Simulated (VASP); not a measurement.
Here is a VASP 6.6.1 calculation.

File INCAR:

```
PREC     = Accurate       # precision mode
ENCUT    = 520            # plane-wave cutoff, eV
EDIFF    = 1E-7           # SCF threshold, eV
ISMEAR   = 0              # smearing method
SIGMA    = 0.02           # smearing width, eV
LREAL    = F              # projectors in reciprocal space
LASPH    = T              # aspherical terms in the spheres
NELM     = 120            # most SCF steps
ALGO     = Normal         # electronic algorithm
ISIF     = 2              # what is computed and relaxed
LWAVE    = F              # write WAVECAR
LCHARG   = F              # write CHGCAR
GGA      = CA             # functional
IBRION   = 2              # ionic algorithm
NSW      = 60             # ionic steps
EDIFFG   = -0.002         # ionic threshold
GGA_COMPAT= F            
NELMIN   = 4
```

KPOINTS

```
regular mesh
0
Gamma
  10 10 10
```

The input POSCAR:

```
BN
1.0
    0.0000000000      1.7720054280      1.7720054280
    1.7720054280      0.0000000000      1.7720054280
    1.7720054280      1.7720054280      0.0000000000
B N
1 1
Direct
    0.0000000000      0.0000000000      0.0000000000
    0.2500000000      0.2500000000      0.2500000000
```

Potentials or basis: VASP PAW LDA potentials, release 64 (B, N).

Command:

```sh
$ cat potpaw_LDA.64/B/POTCAR potpaw_LDA.64/N/POTCAR > POTCAR
$ mpirun -np 1 vasp_std > vasp.out
```

**Question.** Estimate the band gap on the k mesh.

**Answer.** 4.41 eV (least direct gap 8.96 eV).

Final structure:
```cif
data_structure
_symmetry_space_group_name_H-M 'P 1'
_symmetry_Int_Tables_number 1
_cell_length_a 2.5060
_cell_length_b 2.5060
_cell_length_c 2.5060
_cell_angle_alpha 60.000
_cell_angle_beta 60.000
_cell_angle_gamma 60.000
_cell_volume 11.13
loop_
_atom_site_label
_atom_site_type_symbol
_atom_site_fract_x
_atom_site_fract_y
_atom_site_fract_z
_atom_site_occupancy
B1 B 0.00000 0.00000 0.00000 1
N1 N 0.25000 0.25000 0.25000 1
```

Caveat: the cell differs from its parent crystal (strained cell); the relaxation stopped at its first step, so nothing moved. A k mesh can miss the band edges.

The LDA relaxation behind this (2 atoms in its input) needed 2.7 s of wall time on one MPI rank of Intel Xeon 8259CL. The host was shared with other jobs.
